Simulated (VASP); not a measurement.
# Bi (Pm-3m) in VASP: further runs

Bi is run at these levels: LDA; tasks: single point, relaxation of cell and atoms.

All numbers are computed with VASP 6.6.1; they aren't measurements. Logs are shortened: lines on timing, memory, paths and dates and some standing lists are left out, and cuts for length are marked.

## (1) The cell of the first run

Symmetry: Pm-3m, No. 221, cubic system. Conventional cell: a = 3.193 Å, b = 3.193 Å, c = 3.193 Å, α = 90.00°, β = 90.00°, γ = 90.00°. Bi (site symmetry m-3m) has 6 Bi at 3.19 Å within 4.2 Å.

This isn't the form of Bi at room conditions, which is rhombohedral.

## (2) Single point, LDA

Contents of INCAR:

```
ALGO     = Normal         # electronic algorithm
EDIFF    = 1E-6           # SCF threshold, eV
ENCUT    = 520            # plane-wave cutoff, eV
ISIF     = 2              # what is computed and relaxed
ISMEAR   = 1              # smearing method
LASPH    = True           # aspherical terms in the spheres
LCHARG   = True           # write CHGCAR
LELF     = True           # ELF
LREAL    = False          # projectors in reciprocal space
LVHAR    = True         
LWAVE    = False          # write WAVECAR
NBANDS   = 14             # bands
NELM     = 100            # most SCF steps
PREC     = Accurate       # precision mode
SIGMA    = 0.1            # smearing width, eV
```

Contents of KPOINTS:

```
k-points
0
Gamma
  13 13 13
```

Contents of POSCAR:

```
Bi
1.0
    3.1932359406      0.0000000000      0.0000000000
    0.0000000000      3.1932359406      0.0000000000
    0.0000000000      0.0000000000      3.1932359406
Bi
1
Direct
    0.0000000000      0.0000000000      0.0000000000
```

Potentials or basis: VASP PAW LDA potentials, release 64 (Bi_d).

Started as:

```sh
> cat potpaw_LDA.64/Bi_d/POTCAR > POTCAR
> mpirun -np 1 vasp_std > vasp.out
```

OUTCAR:

```text
EDIFF = 1E-6
   ENCUT = 520
   ISIF = 2
   ISMEAR = 1
   LASPH = True
   LREAL = False
   NELM = 100
   PREC = Accurate

 ion  position               nearest neighbor table
   1  0.000  0.000  0.000-

  LATTYP: Found a simple cubic cell.
 ALAT       =     3.1932359406

  Lattice vectors:

 A1 = (   3.1932359406,   0.0000000000,   0.0000000000)
 A2 = (   0.0000000000,   3.1932359406,   0.0000000000)
 A3 = (   0.0000000000,   0.0000000000,   3.1932359406)

Analysis of symmetry for initial positions (statically):
=====================================================================
 Subroutine PRICEL returns:
 Original cell was already a primitive cell.

 Routine SETGRP: Setting up the symmetry group for a
 simple cubic supercell.

 Subroutine GETGRP returns: Found 48 space group operations
 (whereof 48 operations were pure point group operations)
 out of a pool of 48 trial point group operations.

The static configuration has the point symmetry O_h .

Analysis of symmetry for dynamics (positions and initial velocities):
=====================================================================
 Subroutine PRICEL returns:
 Original cell was already a primitive cell.

 Routine SETGRP: Setting up the symmetry group for a
 simple cubic supercell.

 Subroutine GETGRP returns: Found 48 space group operations
 (whereof 48 operations were pure point group operations)
 out of a pool of 48 trial point group operations.

The dynamic configuration has the point symmetry O_h .

 Subroutine INISYM returns: Found 48 space group operations
 (whereof 48 operations are pure point group operations),
 and found     1 'primitive' translations

----------------------------------------------------------------------------------------

                                     Primitive cell

  volume of cell :      32.5606

  direct lattice vectors                    reciprocal lattice vectors
     3.193235941  0.000000000  0.000000000     0.313161952  0.000000000  0.000000000
     0.000000000  3.193235941  0.000000000     0.000000000  0.313161952  0.000000000
     0.000000000  0.000000000  3.193235941     0.000000000  0.000000000  0.313161952

  length of vectors
     3.193235941  3.193235941  3.193235941     0.313161952  0.313161952  0.313161952

  position of ions in fractional coordinates (direct lattice)
     0.000000000  0.000000000  0.000000000

  ion indices of the primitive-cell ions
   primitive index   ion index
                 1           1

----------------------------------------------------------------------------------------

 KPOINTS: k-points

Automatic generation of k-mesh.
 Grid dimensions read from file:
 generate k-points for:   13   13   13

 Generating k-lattice:

  Cartesian coordinates                     Fractional coordinates (reciprocal lattice)
     0.024089381  0.000000000  0.000000000     0.076923077  0.000000000  0.000000000
     0.000000000  0.024089381  0.000000000     0.000000000  0.076923077  0.000000000
     0.000000000  0.000000000  0.024089381     0.000000000  0.000000000  0.076923077

  Length of vectors
     0.024089381  0.024089381  0.024089381

  Shift w.r.t. Gamma in fractional coordinates (k-lattice)
     0.000000000  0.000000000  0.000000000

 Subroutine IBZKPT returns following result:
 ===========================================

 Found     84 irreducible k-points:

 Following reciprocal coordinates:
            Coordinates               Weight
  0.000000  0.000000  0.000000      1.000000
  0.076923  0.000000  0.000000      6.000000
  0.153846  0.000000  0.000000      6.000000
  0.230769  0.000000  0.000000      6.000000
  0.307692  0.000000  0.000000      6.000000
  0.384615  0.000000  0.000000      6.000000
[... 16 lines left out ...]
  0.307692  0.307692  0.000000     12.000000
  0.384615  0.307692  0.000000     24.000000
 [... further k-points ...]
   k-points           NKPTS =     84   k-points in BZ     NKDIM =     84   number of bands    NBANDS=     14
   number of dos      NEDOS =    301   number of ions     NIONS =      1
   total plane-waves  NPLWV =  13824
   dimension x,y,z NGX =    24 NGY =   24 NGZ =   24
   dimension x,y,z NGXF=    48 NGYF=   48 NGZF=   48
   ions per type =               1
   NGX,Y,Z   is equivalent  to a cutoff of  12.49, 12.49, 12.49 a.u.
   NGXF,Y,Z  is equivalent  to a cutoff of  24.99, 24.99, 24.99 a.u.
 SYSTEM =  unknown system
   PREC   = accura    normal or accurate (medium, high low for compatibility)
   ISTART =      0    job   : 0-new  1-cont  2-samecut
   ICHARG =      2    charge: 1-file 2-atom 10-const
   ISPIN  =      1    spin polarized calculation?
   LNONCOLLINEAR =      F non collinear calculations
   LSORBIT =      F    spin-orbit coupling
   LASPH  =      T    aspherical Exc in radial PAW
   ENCUT  =  520.0 eV  38.22 Ry    6.18 a.u.   5.94  5.94  5.94*2*pi/ulx,y,z
   NELM   =    100;   NELMIN=  2; NELMDL= -5     # of ELM steps
   EDIFF  = 0.1E-05   stopping-criterion for ELM
   LREAL  =      F    real-space projection
   EDIFFG = 0.1E-04   stopping-criterion for IOM
   NSW    =      0    number of steps for IOM
   IBRION =     -1    ionic relax: 0-MD 1-quasi-New 2-CG
   NFREE  =      0    steps in history (QN), initial steepest desc. (CG)
   ISIF   =      2    stress and relaxation
   ISYM   =      2    0-nonsym 1-usesym 2-fastsym
   POTIM  = 0.5000    time-step for ionic-motion
   TEBEG  =    0.0;   TEEND  =   0.0 temperature during run
   PSTRESS=    0.0 pullay stress
   NELECT =      15.0000    total number of electrons
   NUPDOWN=      -1.0000    fix difference up-down
   EMIN   =  10.00;   EMAX   =-10.00  energy-range for DOS
   EFERMI =   0.00;   METHOD = LEGACY
   ISMEAR =     1;   SIGMA  =   0.10  broadening in eV -4-tet -1-fermi 0-gaus
   EFERMI_NEDOS =   21; number of points for ismear=-14 and -15
   IALGO  =     38    algorithm
   IMIX   =      4    mixing-type and parameters
     AMIX     =   0.40;   BMIX     =  1.00
     AMIX_MAG =   1.60;   BMIX_MAG =  1.00
  volume/ion in A,a.u.               =      32.56       219.73
  Fermi-wavevector in a.u.,A,eV,Ry     =   1.264370  2.389313 21.750708  1.598632
  Thomas-Fermi vector in A             =   2.397679
   LORBIT       =      0    0 simple, 1 ext, 2 COOP (PROOUT), +10 PAW based schemes
   GGA     = CA    functional components
   LHFCALC =     F    Hartree Fock is set to
   AEXX    =    0.0000 exact exchange contribution
   IVDW    =     0    specifies the selected vdW correction
   LEPSILON=     F    determine dielectric tensor
   LRPA    =     F    only Hartree local field effects (RPA)
 non-spin polarized calculation
 Methfessel and Paxton  Order N= 1 SIGMA  =   0.10
  energy-cutoff  :      520.00
  volume of cell :       32.56
 maximum number of plane-waves:       897
 NGX is ok and might be reduce to    24

 number of electron      15.0000014 magnetization

 Free energy of the ion-electron system (eV)
  ---------------------------------------------------
  ext. energy  EPLUGINS =         0.00000000
  ---------------------------------------------------
  free energy    TOTEN  =        -4.54788184 eV

  energy without entropy =       -4.54758600  energy(sigma->0) =       -4.54778323

 E-fermi :   7.0163     XC(G=0): -10.1876

 val. band max:        6.9909756738   @ k =   0.2308   0.2308   0.2308
 cond. band min:       7.0422696693   @ k =   0.3077   0.2308   0.1538
 fundamental gap:      0.0512939955
 Fermi energy:         7.0163445148

 k-point     1 :       0.0000    0.0000    0.0000
  band No.  band energies     occupation
      1     -16.0070      2.00000
      2     -16.0070      2.00000
      3     -15.6165      2.00000
      4     -15.6165      2.00000
      5     -15.6165      2.00000
      6      -6.5071      2.00000
      7      10.2310      0.00000
      8      10.2310      0.00000
      9      10.2310      0.00000
     10      13.6256      0.00000
     11      15.0333      0.00000
     12      15.0333      0.00000
     13      24.0897      0.00000
     14      24.0897      0.00000

 k-point     2 :       0.0769    0.0000    0.0000
  band No.  band energies     occupation
      1     -16.0060      2.00000
      2     -15.9888      2.00000
      3     -15.6223      2.00000
      4     -15.6223      2.00000
      5     -15.6160      2.00000
      6      -6.4284      2.00000
      7       9.1893      0.00000
      8      10.3199      0.00000
      9      10.3199      0.00000
     10      13.9976      0.00000
     11      15.0900      0.00000
     12      15.9045      0.00000
     13      23.5431      0.00000
     14      23.9467      0.00000

 k-point     3 :       0.1538    0.0000    0.0000
  band No.  band energies     occupation
      1     -16.0033      2.00000
      2     -15.9383      2.00000
      3     -15.6384      2.00000
      4     -15.6384      2.00000
      5     -15.6146      2.00000
      6      -6.1955      2.00000
      7       7.3502     -0.00002
      8      10.5775      0.00000
      9      10.5775      0.00000
     10      14.3336      0.00000
     11      15.2611      0.00000
     12      18.0138      0.00000
     13      22.3983      0.00000
     14      23.2965      0.00000
[... 324 lines left out ...]
 k-point    23 :       0.3077    0.3077    0.0000
  band No.  band energies     occupation
      1     -15.8895      2.00000
      2     -15.7675      2.00000
      3     -15.6788      2.00000
      4     -15.6772      2.00000
      5     -15.6598      2.00000
      6      -4.1894      2.00000
      7       5.0453      2.00000
      8       5.0454      2.00000
      9      12.7248      0.00000
     10      13.2314      0.00000
     11      16.6252      0.00000
     12      20.2317      0.00000
     13      21.5667      0.00000
     14      22.3099      0.00000

 k-point    24 :       0.3846    0.3077    0.0000
  band No.  band energies     occupation
      1     -15.8758      2.00000
      2     -15.7913      2.00000
      3     -15.6973      2.00000
      4     -15.6760      2.00000
      5     -15.6039      2.00000
      6      -3.6916      2.00000
      7       3.7250      2.00000
      8       5.5307      2.00000
      9      12.1226      0.00000
     10      13.2083      0.00000
     11      17.1873      0.00000
     12      19.5368      0.00000
     13      20.9063      0.00000
     14      22.3220      0.00000

 [... further k-points ...]

------------------------ aborting loop because EDIFF is reached ----------------------------------------

  FORCE on cell =-STRESS in cart. coord.  units (eV):
  Direction    XX          YY          ZZ          XY          YZ          ZX
  --------------------------------------------------------------------------------------
  -------------------------------------------------------------------------------------
  Total        0.0199826      0.0199826      0.0199826      0.0000000     -0.0000000      0.0000000
  in kB        0.9832626      0.9832626      0.9832626      0.0000000     -0.0000000      0.0000000
  external PRESSURE =       0.9832626 kB  Pullay stress =       0.0000000 kB

 VOLUME and BASIS-vectors are now :
 -----------------------------------------------------------------------------
  energy-cutoff  :      520.00
  volume of cell :       32.56
      direct lattice vectors                 reciprocal lattice vectors
     3.193235941  0.000000000  0.000000000     0.313161952  0.000000000  0.000000000
     0.000000000  3.193235941  0.000000000     0.000000000  0.313161952  0.000000000
     0.000000000  0.000000000  3.193235941     0.000000000  0.000000000  0.313161952

 POSITION                                       TOTAL-FORCE (eV/Angst)
 -----------------------------------------------------------------------------------
      0.00000      0.00000      0.00000         0.000000      0.000000      0.000000
 -----------------------------------------------------------------------------------
    total drift:                                0.000000     -0.000000      0.000000

  FREE ENERGIE OF THE ION-ELECTRON SYSTEM (eV)
  ---------------------------------------------------
  free  energy   TOTEN  =        -4.5478818386 eV

  energy  without entropy=       -4.5475859994  energy(sigma->0) =       -4.54778323
```

Wall time 6.9 s (1 thread of Intel Xeon 6975P-C (Granite Rapids), shared host); peak memory 0.15 GiB.

Results:

- Free energy: -4.5479 eV
- Pressure: 0.1 GPa
- Band gap on the k mesh: zero (an odd number of electrons rules out a gap without spin polarisation)

Caveat: spin-orbit coupling is left out, which moves the levels of the heavy elements.

## (3) Relaxation of cell and atoms, LDA

This run uses another cell than the first one, of 38.61 Å³/atom.

Contents of INCAR:

```
SYSTEM = Bi
PREC     = Accurate       ! precision mode
ENCUT    = 600            ! plane-wave cutoff, eV
EDIFF    = 1E-6           ! SCF threshold, eV
ISMEAR   = 1              ! smearing method
SIGMA    = 0.1            ! smearing width, eV
LREAL    = .False.        ! projectors in reciprocal space
LASPH    = .True.         ! aspherical terms in the spheres
NELM     = 80             ! most SCF steps
ALGO     = Normal         ! electronic algorithm
ISIF     = 3              ! what is computed and relaxed
LWAVE    = .False.        ! write WAVECAR
LCHARG   = .False.        ! write CHGCAR
GGA      = CA             ! functional
IBRION   = 2              ! ionic algorithm
NSW      = 60             ! ionic steps
EDIFFG   = -0.01          ! ionic threshold
```

Contents of KPOINTS:

```
Automatic mesh
0
Gamma
  13 13 13
  0 0 0
```

Contents of POSCAR:

```
Bi
1.0
    3.3800000000      0.0000000000      0.0000000000
    0.0000000000      3.3800000000      0.0000000000
    0.0000000000      0.0000000000      3.3800000000
Bi
1
Direct
    0.0000000000      0.0000000000      0.0000000000
```

Potentials or basis: VASP PAW LDA potentials, release 64 (Bi_d).

Started as:

```sh
> cat potpaw_LDA.64/Bi_d/POTCAR > POTCAR
> mpirun -np 1 vasp_std > vasp.out
```

OUTCAR:

```text
SYSTEM = Bi
   PREC = Accurate
   ENCUT = 600
   EDIFF = 1E-6
   ISMEAR = 1
   LREAL = .False.
   LASPH = .True.
   NELM = 80
   ISIF = 3
   GGA = CA
   IBRION = 2
   NSW = 60
   EDIFFG = -0.01

 ion  position               nearest neighbor table
   1  0.000  0.000  0.000-

  LATTYP: Found a simple cubic cell.
 ALAT       =     3.3800000000

  Lattice vectors:

 A1 = (   3.3800000000,   0.0000000000,   0.0000000000)
 A2 = (   0.0000000000,   3.3800000000,   0.0000000000)
 A3 = (   0.0000000000,   0.0000000000,   3.3800000000)

Analysis of symmetry for initial positions (statically):
=====================================================================
 Subroutine PRICEL returns:
 Original cell was already a primitive cell.

 Routine SETGRP: Setting up the symmetry group for a
 simple cubic supercell.

[... 179 lines left out ...]
      3     -17.4917      2.00000
      4     -17.4917      2.00000
      5     -17.4917      2.00000
      6      -7.3856      2.00000
      7       7.8562      0.00000
      8       7.8562      0.00000
      9       7.8562      0.00000
     10      10.7827      0.00000
     11      12.6100      0.00000
[... 391 lines left out ...]
--------------------------------------- Ionic step        3  -------------------------------------------

 number of electron      15.0000000 magnetization

 Free energy of the ion-electron system (eV)
  ---------------------------------------------------
  ext. energy  EPLUGINS =         0.00000000
  ---------------------------------------------------
  free energy    TOTEN  =        -4.54822569 eV

  energy without entropy =       -4.54792597  energy(sigma->0) =       -4.54812579

 E-fermi :   6.9806     XC(G=0): -10.1742

 val. band max:        6.9565313783   @ k =   0.2308   0.2308   0.2308
 cond. band min:       7.0060236121   @ k =   0.3077   0.2308   0.1538
 fundamental gap:      0.0494922339
 Fermi energy:         6.9806432996

 k-point     1 :       0.0000    0.0000    0.0000
  band No.  band energies     occupation
      1     -16.0376      2.00000
      2     -16.0376      2.00000
      3     -15.6505      2.00000
      4     -15.6505      2.00000
      5     -15.6505      2.00000
      6      -6.5227      2.00000
      7      10.1879      0.00000
      8      10.1879      0.00000
      9      10.1879      0.00000
     10      13.5736      0.00000
     11      14.9886      0.00000
[... 350 lines left out ...]
  FREE ENERGIE OF THE ION-ELECTRON SYSTEM (eV)
  ---------------------------------------------------
  free  energy   TOTEN  =        -4.5482256918 eV

  energy  without entropy=       -4.5479259746  energy(sigma->0) =       -4.54812579

 reached required accuracy - stopping structural energy minimisation
```

OSZICAR:

```text
N       E                     dE             d eps       ncg     rms          rms(c)
DAV:   1     0.108723582509E+03    0.10872E+03   -0.86586E+03  1854   0.163E+03
[... 23 lines left out ...]
DAV:   2    -0.467080077858E+01    0.65617E+00   -0.12089E+00  2127   0.229E+01    0.186E+00
DAV:   3    -0.454787932984E+01    0.12292E+00   -0.54501E-01  2834   0.138E+01    0.225E-01
DAV:   4    -0.454796488726E+01   -0.85557E-04   -0.79888E-03  2050   0.124E+00    0.112E-01
DAV:   5    -0.454844053115E+01   -0.47564E-03   -0.46444E-03  1929   0.714E-01    0.502E-02
DAV:   6    -0.454822302491E+01    0.21751E-03   -0.57653E-04  1953   0.355E-01    0.113E-02
DAV:   7    -0.454822587682E+01   -0.28519E-05   -0.37218E-05  1983   0.491E-02    0.333E-03
DAV:   8    -0.454822569180E+01    0.18502E-06   -0.94590E-07  1441   0.104E-02
   3 F= -.45482257E+01 E0= -.45481258E+01  d E =-.141005E+00
```

It took 28 s on 1 thread of Intel Xeon 6975P-C (Granite Rapids), shared host; peak memory 0.17 GiB.

Results:

```
Free energy                           : -4.5482 eV
Relaxed volume                        : 32.65 Å³/atom
Relaxed cell                          : a = 3.196 Å, b = 3.196 Å, c = 3.196 Å, α = 90.00°, β = 90.00°, γ = 90.00°
Space group after relaxing (to 0.1 Å) : Pm-3m (No. 221)
Energy gained by relaxing             : 141.0 meV/atom
Ionic steps                           : 3
Pressure after relaxing               : 0.0 GPa
Band gap on the k mesh                : zero (an odd number of electrons rules out a gap without spin polarisation)
```

The path:
| step | energy change (eV) | largest force (eV/Å) | pressure (GPa) | volume (Å³) |
| --- | --- | --- | --- | --- |
| 1 | 0.0000 | 0.0000 | -6.44 | 38.61 |
| 2 | -0.1145 | 0.0000 | 4.38 | 30.57 |
| 3 | -0.1410 | 0.0000 | -0.02 | 32.65 |

Final structure:
```
CELL_PARAMETERS angstrom
3.19631 0.00000 0.00000
0.00000 3.19631 0.00000
0.00000 0.00000 3.19631
ATOMIC_POSITIONS crystal
Bi 0.00000 0.00000 0.00000
```

Caveat: the volume moved by over 15 % at a fixed basis, so the end points are rough; spin-orbit coupling is left out, which moves the levels of the heavy elements.

The gap in the log of VASP goes by the Fermi energy; the results here count the filled bands.